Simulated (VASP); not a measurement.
Input of a VASP 6.6.1 run:

The input INCAR:

```
SYSTEM = PtSe2
ALGO = Normal ; EDIFF = 1E-6
ENCUT = 520 ; GGA = PE
ISIF = 2 ; ISMEAR = 0
ISPIN = 2 ; LASPH = .TRUE.
LCHARG = .FALSE. ; LMAXMIX = 4
LORBIT = 11 ; LREAL = .FALSE.
LWAVE = .FALSE. ; MAGMOM = 1 0 0
NBANDS = 22 ; NELM = 150
PREC = Accurate ; SIGMA = 0.1
```

File KPOINTS:

```
k-points
0
G
  4 4 6
  0 0 0
```

The input POSCAR:

```
PtSe2
1.0
    2.7130915752     -3.6940126989      0.0000000000
    2.7130915752      3.6940126989      0.0000000000
    0.0000000000      0.0000000000      3.7094250778
Pt Se
1 2
Direct
    0.0000000000      0.0000000000      0.5939835134
    0.0000000000      0.5000000000      0.3350210083
    0.5000000000      0.0000000000      0.3350210083
```

Potentials or basis: VASP PAW PBE potentials, release 64 (Pt, Se).

Run with:

```console
$ cat potpaw_PBE.64/Pt/POTCAR potpaw_PBE.64/Se/POTCAR > POTCAR
$ mpirun -np 1 vasp_std > vasp.out
```

(1) Predict the largest force.

(2) What does it give for the band gap on the k mesh?

(3) Predict the net moment.

## Answers

(1) 0.026 eV/Å.

(2) zero (filled and empty bands overlap).

(3) 0.00 μB per cell.

Caveat: spin-orbit coupling is left out, which moves the levels of the heavy elements.

Timing: the PBE single point behind this (3 atoms in its input) needed 44 s (wall time) on one MPI rank of Intel Xeon 6975P-C (Granite Rapids). The host was shared with other jobs.
